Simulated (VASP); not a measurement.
# V in VASP: further runs, part 2 of 3

VASP 6.6.1. The steps go on from the part before.

### Step 3. Single point, r2SCAN+rVV10+U, collinear spin, ferromagnetic start

This run uses another cell than the first one, of 13.61 Å³/atom.

Input file POSCAR:

```
V
1.0
    0.0000000000      1.8950000000      1.8950000000
    1.8950000000      0.0000000000      1.8950000000
    1.8950000000      1.8950000000      0.0000000000
V
1
Direct
    0.0000000000      0.0000000000      0.0000000000
```

Input file INCAR.step1:

```
SYSTEM = V
ALGO = Normal
EDIFF = 1E-4
ENCUT = 520
GGA = PE
ISMEAR = -1
ISPIN = 2
LASPH = .True.
LCHARG = .False.
LDAU = .True.
LDAUJ = 0
LDAUL = 2
LDAUTYPE = 2
LDAUU = 5.3
LMAXMIX = 4
LREAL = .False.
LWAVE = .True.
MAGMOM = 2
NBANDS = 16
NELM = 150
PREC = Accurate
SIGMA = 0.1
```

Input file INCAR.step2:

```
SYSTEM = V
ALGO = Normal
BPARAM = 11.95
CPARAM = 0.0093
EDIFF = 1E-6
ENCUT = 520
ISIF = 2
ISMEAR = -1
ISPIN = 2
ISTART = 1
IVDW_NL = 2
LASPH = .True.
LCHARG = .False.
LDAU = .True.
LDAUJ = 0
LDAUL = 2
LDAUPRINT = 1
LDAUTYPE = 2
LDAUU = 5.3
LMAXMIX = 4
LMIXTAU = .True.
LORBIT = 11
LREAL = .False.
LUSE_VDW = .True.
LWAVE = .False.
MAGMOM = 2
METAGGA = R2SCAN
NBANDS = 16
NELM = 150
PREC = Accurate
SIGMA = 0.1
```

Input file KPOINTS:

```
k-points
0
Gamma
  12 12 12
  0 0 0
```

Potentials or basis: VASP PAW PBE potentials, release 64 (V_sv).

Launch:

```sh
cat potpaw_PBE.64/V_sv/POTCAR > POTCAR
cp INCAR.step1 INCAR
mpirun -np 1 vasp_std > vasp.out
cp INCAR.step2 INCAR
mpirun -np 1 vasp_std > vasp.out
```

OUTCAR:

```text
SYSTEM = V
   BPARAM = 11.95
   EDIFF = 1E-6
   ENCUT = 520
   ISIF = 2
   ISMEAR = -1
   ISPIN = 2
   ISTART = 1
   IVDW_NL = 2
   LASPH = .True.
   LORBIT = 11
   LREAL = .False.
   METAGGA = R2SCAN
   NELM = 150
   PREC = Accurate

 ion  position               nearest neighbor table
   1  0.000  0.000  0.000-

  LATTYP: Found a face centered cubic cell.
 ALAT       =     3.7900000000

  Lattice vectors:

 A1 = (   0.0000000000,   1.8950000000,   1.8950000000)
 A2 = (   1.8950000000,   0.0000000000,   1.8950000000)
 A3 = (   1.8950000000,   1.8950000000,   0.0000000000)

Analysis of symmetry for initial positions (statically):
=====================================================================
 Subroutine PRICEL returns:
 Original cell was already a primitive cell.

 Routine SETGRP: Setting up the symmetry group for a
 face centered cubic supercell.

 Subroutine GETGRP returns: Found 48 space group operations
 (whereof 48 operations were pure point group operations)
[... 217 lines left out ...]
 cond. band min:      11.1261668238   @ k =  -0.4167   0.1667   0.0000
 fundamental gap:      0.2299686994
 Fermi energy:        10.9187640791

 spin component 1

 k-point     1 :       0.0000    0.0000    0.0000
  band No.  band energies     occupation
      1     -56.5933      1.00000
      2     -28.8959      1.00000
      3     -28.8959      1.00000
      4     -28.8955      1.00000
      5       1.9277      1.00000
      6       7.3589      1.00000
[... 895 lines left out ...]
      5      10.4386      0.99185
      6      11.1262      0.11165
[... 8 lines left out ...]
     15      40.6623      0.00000
     16      41.5405      0.00000

 [... further k-points ...]

------------------------ aborting loop because EDIFF is reached ----------------------------------------

  FORCE on cell =-STRESS in cart. coord.  units (eV):
  Direction    XX          YY          ZZ          XY          YZ          ZX
  --------------------------------------------------------------------------------------
  -------------------------------------------------------------------------------------
  Total        5.7427873      5.7427873      5.7427873     -0.0000000     -0.0000000     -0.0000000
  in kB      676.0451091    676.0451091    676.0451091     -0.0000000     -0.0000000     -0.0000000
  external PRESSURE =     676.0451091 kB  Pullay stress =       0.0000000 kB

 VOLUME and BASIS-vectors are now :
 -----------------------------------------------------------------------------
  energy-cutoff  :      520.00
  volume of cell :       13.61
      direct lattice vectors                 reciprocal lattice vectors
     0.000000000  1.895000000  1.895000000    -0.263852243  0.263852243  0.263852243
     1.895000000  0.000000000  1.895000000     0.263852243 -0.263852243  0.263852243
     1.895000000  1.895000000  0.000000000     0.263852243  0.263852243 -0.263852243

 POSITION                                       TOTAL-FORCE (eV/Angst)
 -----------------------------------------------------------------------------------
      0.00000      0.00000      0.00000         0.000000     -0.000000     -0.000000
 -----------------------------------------------------------------------------------
    total drift:                               -0.000000     -0.000000     -0.000000

  FREE ENERGIE OF THE ION-ELECTRON SYSTEM (eV)
  ---------------------------------------------------
  free  energy   TOTEN  =        -9.1327123572 eV

  energy  without entropy=       -9.1277525235  energy(sigma->0) =       -9.13023244

 total charge

# of ion       s       p       d       tot
------------------------------------------
    1        2.335   6.238   3.135  11.708

 magnetization (x)

# of ion       s       p       d       tot
------------------------------------------
    1        0.018   0.088   2.591   2.697
```

OUTCAR.step1:

```text
SYSTEM = V
   EDIFF = 1E-4
   ENCUT = 520
   GGA = PE
   ISMEAR = -1
[... 1152 lines left out ...]

 POSITION                                       TOTAL-FORCE (eV/Angst)
 -----------------------------------------------------------------------------------
      0.00000      0.00000      0.00000        -0.000000     -0.000000      0.000000
 -----------------------------------------------------------------------------------
    total drift:                               -0.000000     -0.000000     -0.000000

  FREE ENERGIE OF THE ION-ELECTRON SYSTEM (eV)
  ---------------------------------------------------
  free  energy   TOTEN  =        -3.6338094005 eV

  energy  without entropy=       -3.6120733789  energy(sigma->0) =       -3.62294139
```

OSZICAR.step1:

```text
N       E                     dE             d eps       ncg     rms          rms(c)
DAV:   1     0.977230182245E+02    0.97723E+02   -0.64152E+03  4640   0.882E+02
DAV:   2    -0.294183341162E+01   -0.10066E+03   -0.96528E+02  5048   0.271E+02
DAV:   3    -0.443938595805E+01   -0.14976E+01   -0.14959E+01  5176   0.359E+01
DAV:   4    -0.444536472533E+01   -0.59788E-02   -0.59787E-02  5616   0.238E+00
DAV:   5    -0.444541843954E+01   -0.53714E-04   -0.53713E-04  5256   0.211E-01    0.185E+01
DAV:   6    -0.327067518329E+01    0.11747E+01   -0.17714E+00  4752   0.221E+01    0.394E+00
DAV:   7    -0.333258563268E+01   -0.61910E-01   -0.98912E-02  5088   0.415E+00    0.199E+00
DAV:   8    -0.340023249727E+01   -0.67647E-01   -0.42202E-02  4864   0.197E+00    0.184E+00
DAV:   9    -0.347003707663E+01   -0.69805E-01   -0.26294E-02  5120   0.183E+00    0.146E+00
DAV:  10    -0.350863328723E+01   -0.38596E-01   -0.13046E-02  5152   0.118E+00    0.119E+00
DAV:  11    -0.357416118334E+01   -0.65528E-01   -0.70538E-02  5016   0.308E+00    0.819E-01
DAV:  12    -0.362625289975E+01   -0.52092E-01   -0.22211E-01  5064   0.524E+00    0.897E-01
DAV:  13    -0.363300651073E+01   -0.67536E-02   -0.10497E-02  4792   0.939E-01    0.351E-01
DAV:  14    -0.362515701575E+01    0.78495E-02   -0.15631E-02  4944   0.126E+00    0.575E-01
DAV:  15    -0.363378333313E+01   -0.86263E-02   -0.13823E-02  4896   0.129E+00    0.739E-02
DAV:  16    -0.363380940050E+01   -0.26067E-04   -0.78943E-04  5488   0.253E-01
   1 F= -.36338094E+01 E0= -.36229414E+01  d E =-.217360E-01  mag=     2.7724
```

Run time: 71 s. Hardware: 1 thread of AMD EPYC 9R45 (Zen 5), shared host; peak memory 0.17 GiB.

Results:

```yaml
Free_energy: -9.1327 eV
Pressure: 67.6 GPa
Net_moment: 2.98 μB per cell
Site_moments: V +2.70 μB
Valence_electrons_inside_the_program's_atomic_spheres: V 11.71
```

Levels at points of the mesh, in eV from the Fermi level:
Spin up:
| k point | band 6 | band 7 | band 8 | band 9 | band 10 | band 11 |
| --- | --- | --- | --- | --- | --- | --- |
| (0.00, 0.00, 0.00) | -3.56 | -3.56 | -3.56 | 3.44 | 3.44 | 16.01 |
| (0.50, 0.00, 0.00) | -2.29 | -2.29 | -0.76 | 3.13 | 3.13 | 6.94 |
| (0.50, 0.50, 0.00) | -3.50 | -0.13 | -0.13 | 1.69 | 4.84 | 12.59 |
Spin down:
| k point | band 2 | band 3 | band 4 | band 5 | band 6 | band 7 | band 8 | band 9 |
| --- | --- | --- | --- | --- | --- | --- | --- | --- |
| (0.00, 0.00, 0.00) | -36.73 | -36.73 | -36.73 | -7.22 | 4.72 | 4.72 | 4.72 | 5.35 |
| (0.50, 0.00, 0.00) | -37.71 | -36.84 | -36.84 | -0.95 | 0.54 | 3.30 | 3.31 | 7.81 |
| (0.50, 0.50, 0.00) | -37.62 | -37.06 | -37.06 | -2.48 | 1.10 | 4.15 | 6.64 | 8.68 |

Eigenvalues of the final occupation matrices:
```tsv
site	spin	trace	eigenvalues
site 1 d	1	2.88	0.18 0.18 0.84 0.84 0.84
site 1 d	2	0.28	0.02 0.02 0.02 0.11 0.11
```

Caveat: the cell stands under pressure; the PAW data sets were made with another functional, which shifts forces and pressure a little; the U is typed as a test and isn't derived for this compound.

### Step 4. Single point, r2SCAN+D4+U, collinear spin, ferromagnetic start

This run uses another cell than the first one, of 13.61 Å³/atom.

POSCAR is that of step 3.

Input file INCAR.step1:

```
SYSTEM = V
PREC = Accurate ; ENCUT = 520
ISMEAR = 0 ; SIGMA = 0.025
LREAL = .False. ; LASPH = .True.
NELM = 150 ; ISPIN = 2
MAGMOM = 2 ; LMAXMIX = 4
LDAU = .True. ; LDAUTYPE = 2
LDAUL = 2 ; LDAUU = 6.2
LDAUJ = 0 ; NBANDS = 16
GGA = PE ; ALGO = Normal
EDIFF = 1E-4 ; LWAVE = .True.
LCHARG = .False.
```

Input file INCAR.step2:

```
SYSTEM = V
PREC = Accurate ; ENCUT = 520
EDIFF = 1E-7 ; ISMEAR = 0
SIGMA = 0.025 ; LREAL = .False.
LASPH = .True. ; NELM = 150
ALGO = Normal ; ISIF = 2
LWAVE = .False. ; LCHARG = .False.
ISPIN = 2 ; MAGMOM = 2
LORBIT = 11 ; LMAXMIX = 4
LDAU = .True. ; LDAUTYPE = 2
LDAUL = 2 ; LDAUU = 6.2
LDAUJ = 0 ; LDAUPRINT = 1
METAGGA = R2SCAN ; LMIXTAU = .True.
IVDW = 13 ; VDW_S6 = 1.0
VDW_S8 = 0.6018749 ; VDW_A1 = 0.51559235
VDW_A2 = 5.77342911 ; NBANDS = 16
ISTART = 1
```

Input file KPOINTS:

```
regular mesh
0
Gamma
  12 12 12
  0 0 0
```

Potentials or basis: VASP PAW PBE potentials, release 64 (V_sv).

Launch:

```sh
cat potpaw_PBE.64/V_sv/POTCAR > POTCAR
cp INCAR.step1 INCAR
mpirun -np 1 vasp_std > vasp.out
cp INCAR.step2 INCAR
mpirun -np 1 vasp_std > vasp.out
```

OUTCAR:

```text
SYSTEM = V
   PREC = Accurate
   ENCUT = 520
   EDIFF = 1E-7
   ISMEAR = 0
   LREAL = .False.
   LASPH = .True.
   NELM = 150
   ISIF = 2
   ISPIN = 2
   LORBIT = 11
   METAGGA = R2SCAN
   IVDW = 13
   ISTART = 1

 ion  position               nearest neighbor table
   1  0.000  0.000  0.000-

  LATTYP: Found a face centered cubic cell.
 ALAT       =     3.7900000000

  Lattice vectors:

 A1 = (   0.0000000000,   1.8950000000,   1.8950000000)
[... 1161 lines left out ...]
  --------------------------------------------------------------------------------------
  -------------------------------------------------------------------------------------
  Total       1.72117     1.72117     1.72117     0.00000     0.00000    -0.00000
  in kB     202.61748   202.61748   202.61748     0.00000     0.00000    -0.00000
  external pressure =      202.62 kB  Pullay stress =        0.00 kB

 VOLUME and BASIS-vectors are now :
 -----------------------------------------------------------------------------
  energy-cutoff  :      520.00
  volume of cell :       13.61
      direct lattice vectors                 reciprocal lattice vectors
     0.000000000  1.895000000  1.895000000    -0.263852243  0.263852243  0.263852243
     1.895000000  0.000000000  1.895000000     0.263852243 -0.263852243  0.263852243
     1.895000000  1.895000000  0.000000000     0.263852243  0.263852243 -0.263852243

 POSITION                                       TOTAL-FORCE (eV/Angst)
 -----------------------------------------------------------------------------------
      0.00000      0.00000      0.00000         0.000000      0.000000      0.000000
 -----------------------------------------------------------------------------------
    total drift:                               -0.000000     -0.000000     -0.000000

  FREE ENERGIE OF THE ION-ELECTRON SYSTEM (eV)
  ---------------------------------------------------
  free  energy   TOTEN  =        -7.7422105734 eV

  energy  without entropy=       -7.7415990673  energy(sigma->0) =       -7.74190482

 total charge

# of ion       s       p       d       tot
------------------------------------------
    1        2.365   6.311   2.806  11.482

 magnetization (x)

# of ion       s       p       d       tot
------------------------------------------
    1        0.000   0.002  -0.065  -0.063
```

OSZICAR.step1:

```text
N       E                     dE             d eps       ncg     rms          rms(c)
DAV:   1     0.986150125883E+02    0.98615E+02   -0.64146E+03  4640   0.882E+02
DAV:   2    -0.206300357263E+01   -0.10068E+03   -0.96553E+02  5040   0.271E+02
[... 51 lines left out ...]
DAV:  54    -0.241753897734E+01    0.44961E-03   -0.86387E-06  2352   0.299E-02    0.225E-01
DAV:  55    -0.241720681101E+01    0.33217E-03   -0.19634E-05  2400   0.404E-02    0.228E-01
DAV:  56    -0.241902261030E+01   -0.18158E-02   -0.23676E-04  4480   0.158E-01    0.338E-01
DAV:  57    -0.241742197216E+01    0.16006E-02   -0.81788E-05  4152   0.832E-02    0.252E-01
DAV:  58    -0.241622371408E+01    0.11983E-02   -0.11848E-04  4768   0.911E-02    0.247E-01
DAV:  59    -0.241618148948E+01    0.42225E-04   -0.47107E-06  2320   0.187E-02
   1 F= -.24161815E+01 E0= -.24159622E+01  d E =-.438577E-03  mag=    -0.3834
```

Run time: 2.2 min. Hardware: 1 thread of AMD EPYC 9R45 (Zen 5), shared host; peak memory 0.12 GiB.

What came out:

```
Free energy                                           : -7.7422 eV
Pressure                                              : 20.3 GPa
Net moment                                            : -0.06 μB per cell
Site moments                                          : V -0.06 μB
Valence electrons inside the program's atomic spheres : V 11.48
Dispersion energy per atom                            : -0.108 eV
```

Eigenvalues of the final occupation matrices:
| site | spin | trace | eigenvalues |
| --- | --- | --- | --- |
| site 1 d | 1 | 1.38 | 0.17 0.17 0.35 0.35 0.35 |
| site 1 d | 2 | 1.45 | 0.18 0.18 0.36 0.36 0.36 |

Caveat: the cell stands under pressure; the PAW data sets were made with another functional, which shifts forces and pressure a little; the U is typed as a test and isn't derived for this compound.

(Continued in part 3 of 3.)
